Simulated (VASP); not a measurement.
# TaMnN2 (P-4m2) in VASP: single point with PBE

Aim: the single point of TaMnN2 with PBE.

Everything below comes from runs of VASP 6.6.1. Logs are shortened: lines on timing, memory, paths and dates and some standing lists are left out, and cuts for length are marked.

## 1. The cell of the first run

Symmetry: P-4m2, No. 115, tetragonal system. Conventional cell: a = 3.307 Å, b = 3.307 Å, c = 4.783 Å, α = 90.00°, β = 90.00°, γ = 90.00°. Within 2.6 Å of Ta (site symmetry -4m2) lie 4 N at 1.97 Å. Within 2.8 Å of Mn (site symmetry -4m2) lie 4 N at 2.12 Å. Within 2.6 Å of N (site symmetry 2mm) lie 2 Ta at 1.97 Å and 2 Mn at 2.12 Å.

The cell was generated, and may not be a known phase.

## 2. Single point, PBE, collinear spin, ferromagnetic start

Input file INCAR:

```
SYSTEM = TaMnN2
  PREC = Accurate
  ENCUT = 700
  EDIFF = 1E-6
  ISMEAR = 0
  SIGMA = 0.1
  LREAL = .False.
  LASPH = .True.
  NELM = 200
  ALGO = Normal
  ISIF = 2
  LWAVE = .False.
  LCHARG = .False.
  ISPIN = 2
  MAGMOM = 0 4 0 0
  LORBIT = 11
  LMAXMIX = 4
  GGA = PE
  NBANDS = 31
  GGA_COMPAT = .False.
```

Input file KPOINTS:

```
regular mesh
0
Gamma
  6 6 4
  0 0 0
```

Input file POSCAR:

```
TaMnN2
1.0
    3.3073259700      0.0000000000      0.0000000000
    0.0000000000      3.3073259700      0.0000000000
    0.0000000000      0.0000000000      4.7833304200
Ta Mn N
1 1 2
Direct
    0.0000000000      0.0000000000      0.5000000000
    0.5000000000      0.5000000000      0.0000000000
    0.5000000000      0.0000000000      0.2764209500
    0.0000000000      0.5000000000      0.7235790500
```

Potentials or basis: VASP PAW PBE potentials, release 64 (Ta_sv_GW, Mn_sv, N).

The run is started by

```sh
cat potpaw_PBE.64/Ta_sv_GW/POTCAR potpaw_PBE.64/Mn_sv/POTCAR potpaw_PBE.64/N/POTCAR > POTCAR
mpirun -np 1 vasp_std > vasp.out
```

OUTCAR:

```text
SYSTEM = TaMnN2
   PREC = Accurate
   ENCUT = 700
   EDIFF = 1E-6
   ISMEAR = 0
   LREAL = .False.
   LASPH = .True.
   NELM = 200
   ISIF = 2
   ISPIN = 2
   LORBIT = 11
   GGA = PE

 ion  position               nearest neighbor table
   1  0.000  0.000  0.500-   3 1.97   4 1.97   4 1.97   3 1.97
   2  0.500  0.500  0.000-   3 2.12   4 2.12   3 2.12   4 2.12
   3  0.500  0.000  0.276-   1 1.97   1 1.97   2 2.12   2 2.12
   4  0.000  0.500  0.724-   1 1.97   1 1.97   2 2.12   2 2.12

  LATTYP: Found a simple tetragonal cell.
 ALAT       =     3.3073259700
 C/A-ratio  =     1.4462833308

  Lattice vectors:

 A1 = (   3.3073259700,   0.0000000000,   0.0000000000)
 A2 = (   0.0000000000,   3.3073259700,   0.0000000000)
 A3 = (   0.0000000000,   0.0000000000,   4.7833304200)

Analysis of symmetry for initial positions (statically):
=====================================================================
 Subroutine PRICEL returns:
 Original cell was already a primitive cell.

 Routine SETGRP: Setting up the symmetry group for a
 simple tetragonal supercell.

 Subroutine GETGRP returns: Found  8 space group operations
 (whereof  8 operations were pure point group operations)
 out of a pool of 16 trial point group operations.

The static configuration has the point symmetry D_2d.

Analysis of symmetry for dynamics (positions and initial velocities):
=====================================================================
 Subroutine PRICEL returns:
 Original cell was already a primitive cell.

 Routine SETGRP: Setting up the symmetry group for a
 simple tetragonal supercell.

 Subroutine GETGRP returns: Found  8 space group operations
 (whereof  8 operations were pure point group operations)
 out of a pool of 16 trial point group operations.

The dynamic configuration has the point symmetry D_2d.

Analysis of structural, dynamic, and magnetic symmetry:
=====================================================================
 Subroutine PRICEL returns:
 Original cell was already a primitive cell.

 Routine SETGRP: Setting up the symmetry group for a
 simple tetragonal supercell.

 Subroutine GETGRP returns: Found  8 space group operations
 (whereof  8 operations were pure point group operations)
 out of a pool of 16 trial point group operations.

The overall configuration has the point symmetry D_2d.

[... 128 lines left out ...]
   LHFCALC =     F    Hartree Fock is set to
   AEXX    =    0.0000 exact exchange contribution
   IVDW    =     0    specifies the selected vdW correction
   LEPSILON=     F    determine dielectric tensor
   LRPA    =     F    only Hartree local field effects (RPA)
 spin polarized calculation
 Gauss-broadening in eV      SIGMA  =   0.10
  energy-cutoff  :      700.00
  volume of cell :       52.32
 maximum number of plane-waves:      2224
 NGX is ok and might be reduce to    30

 number of electron      38.0000010 magnetization       3.9712900

 Free energy of the ion-electron system (eV)
  ---------------------------------------------------
  ext. energy  EPLUGINS =         0.00000000
  ---------------------------------------------------
  free energy    TOTEN  =       -42.54654455 eV

  energy without entropy =      -42.54433984  energy(sigma->0) =      -42.54544220

 E-fermi :   8.6279     XC(G=0): -11.6186

 val. band max:        8.5179423484   @ k =   0.3333   0.3333   0.5000
 cond. band min:       8.6583526796   @ k =   0.1667   0.1667   0.5000
 fundamental gap:      0.1404103312
 Fermi energy:         8.6278530956

 spin component 1

 k-point     1 :       0.0000    0.0000    0.0000
  band No.  band energies     occupation
      1     -72.5833      1.00000
      2     -60.2991      1.00000
      3     -41.3931      1.00000
      4     -41.3032      1.00000
      5     -41.3032      1.00000
      6     -26.8955      1.00000
[... 805 lines left out ...]
     30      17.0024      0.00000
     31      21.6237      0.00000

 [... further k-points ...]

 spin component 2

 k-point     1 :       0.0000    0.0000    0.0000
  band No.  band energies     occupation
      1     -68.4425      1.00000
      2     -60.3016      1.00000
      3     -37.2774      1.00000
      4     -37.2743      1.00000
      5     -37.2743      1.00000
      6     -26.9452      1.00000
[... 805 lines left out ...]
     30      17.5330      0.00000
     31      22.3547      0.00000

 [... further k-points ...]

------------------------ aborting loop because EDIFF is reached ----------------------------------------

  FORCE on cell =-STRESS in cart. coord.  units (eV):
  Direction    XX          YY          ZZ          XY          YZ          ZX
  --------------------------------------------------------------------------------------
  -------------------------------------------------------------------------------------
  Total        0.8599156      0.8599156     -0.4660674      0.0000000      0.0000000      0.0000000
  in kB       26.3318888     26.3318888    -14.2716749      0.0000000      0.0000000      0.0000000
  external PRESSURE =      12.7973676 kB  Pullay stress =       0.0000000 kB

 VOLUME and BASIS-vectors are now :
 -----------------------------------------------------------------------------
  energy-cutoff  :      700.00
  volume of cell :       52.32
      direct lattice vectors                 reciprocal lattice vectors
     3.307325970  0.000000000  0.000000000     0.302359069  0.000000000  0.000000000
     0.000000000  3.307325970  0.000000000     0.000000000  0.302359069  0.000000000
     0.000000000  0.000000000  4.783330420     0.000000000  0.000000000  0.209059361

 POSITION                                       TOTAL-FORCE (eV/Angst)
 -----------------------------------------------------------------------------------
      0.00000      0.00000      2.39167         0.000000      0.000000      0.000000
      1.65366      1.65366      0.00000         0.000000     -0.000000      0.000000
      1.65366      0.00000      1.32221        -0.000000      0.000000     -1.075765
      0.00000      1.65366      3.46112         0.000000      0.000000      1.075765
 -----------------------------------------------------------------------------------
    total drift:                                0.000000      0.000000     -0.000000

  FREE ENERGIE OF THE ION-ELECTRON SYSTEM (eV)
  ---------------------------------------------------
  free  energy   TOTEN  =       -42.5465445492 eV

  energy  without entropy=      -42.5443398422  energy(sigma->0) =      -42.54544220

 total charge

# of ion       s       p       d       f       tot
--------------------------------------------------
    1        3.274   6.066   2.377   0.140  11.858
    2        2.135   6.032   4.679   0.000  12.846
    3        1.249   2.493   0.000   0.000   3.741
    4        1.249   2.493   0.000   0.000   3.741
--------------------------------------------------
tot          7.906  17.084   7.056   0.140  32.186

 magnetization (x)

# of ion       s       p       d       f       tot
--------------------------------------------------
    1        0.007  -0.004   0.004   0.006   0.013
    2        0.019   0.017   3.582   0.000   3.618
    3        0.002   0.033   0.000   0.000   0.035
    4        0.002   0.033   0.000   0.000   0.035
--------------------------------------------------
tot          0.031   0.079   3.586   0.006   3.701
```

stdout:

```text
POSCAR found type information on POSCAR TaMnN
 POSCAR found :  3 types and       4 ions
 scaLAPACK will be used
 LDA part: xc-table for (Slater+PW92), standard interpolation
 POSCAR, INCAR and KPOINTS ok, starting setup
 FFT: planning ... GRIDC
 FFT: planning ... GRID_SOFT
 FFT: planning ... GRID
 WAVECAR not read
 entering main loop
```

Run time: 2.1 min. Hardware: 1 thread of Intel Xeon 6975P-C (Granite Rapids), shared host; peak memory 0.3 GiB.

Results:

```yaml
Free_energy: -42.5465 eV
Pressure: 1.3 GPa
Largest_force: 1.076 eV/Å
Band_gap_on_the_k_mesh: zero (filled and empty bands overlap)
Net_moment: 3.97 μB per cell
Site_moments: Ta +0.01; Mn +3.62; N +0.04 μB
Valence_electrons_inside_the_program's_atomic_spheres: Ta 11.86; Mn 12.85; N 3.74
```

Forces in eV/Å, atoms in the order of the input:
```
Ta   0.000  0.000  0.000
Mn   0.000  0.000  0.000
N    0.000  0.000 -1.076
N    0.000  0.000  1.076
```

Caveat: spin-orbit coupling is left out, which moves the levels of the heavy elements; a cell with one magnetic atom can't hold antiferromagnetic order, which such compounds often take; forces of over 1 eV/Å act on the atoms, so gaps and moduli don't describe the material at rest. With open d or f shells a metallic result of PBE can be an artefact of self-interaction; +U or a hybrid may open a gap.

The gap in the log of VASP goes by the Fermi energy; the results here count the filled bands.